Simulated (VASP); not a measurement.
Set up this calculation in VASP 6.6.1, as the native input.

* Task: single point
* Functional: PBE
* Potentials or basis: VASP PAW PBE potentials, release 64 (Al, O)
* Cutoff: 600 eV
* k mesh: 9 × 9 × 9
* Occupations: fermi-dirac, width 0.05 eV
* Spin: no spin polarisation
* Dipole correction: no
* Further INCAR settings: ALGO = Normal; EDIFF = 1e-06; NBANDS = 20

The structure of Al2O3 lies in POSCAR:

```
Al2O3
1.0
    1.5008432480      0.8665122532      5.6513795044
   -1.5008432480      0.8665122532      5.6513795044
    0.0000000000     -1.7330245065      5.6513795044
Al O
2 3
Direct
    0.3065684104      0.3065684104      0.3065684104
    0.8071863613      0.8071863613      0.8071863613
    0.1935497197      0.1935497197      0.1935497197
    0.4179710514      0.4179710514      0.4179710514
    0.9717234372      0.9717234372      0.9717234372
```

These files were run (other wordings do the same):

INCAR

```
SYSTEM = Al2O3
ALGO = Normal
EDIFF = 1E-6
ENCUT = 600
GGA = PE
GGA_COMPAT = .False.
ISIF = 2
ISMEAR = -1
LASPH = .True.
LCHARG = .False.
LREAL = .False.
LWAVE = .False.
NBANDS = 20
NELM = 120
PREC = Accurate
SIGMA = 0.05
```

KPOINTS

```
k-points
0
Gamma
  9 9 9
  0 0 0
```

Potentials or basis: VASP PAW PBE potentials, release 64 (Al, O).

Command:

```sh
$ cat potpaw_PBE.64/Al/POTCAR potpaw_PBE.64/O/POTCAR > POTCAR
$ mpirun -np 1 vasp_std > vasp.out
```

Results of the run:

```yaml
Pressure: 11.9 GPa
Largest_force: 0.004 eV/Å
Band_gap_on_the_k_mesh: 4.40 eV
```

Caveat: the cell stands under pressure; an odd mesh through Γ misses points on the zone boundary, where band edges can lie.

It took 120 s on 1 thread of Intel(R) Xeon(R) 6975P-C (Granite Rapids), with other jobs on the host, peak memory 0.32 GiB.
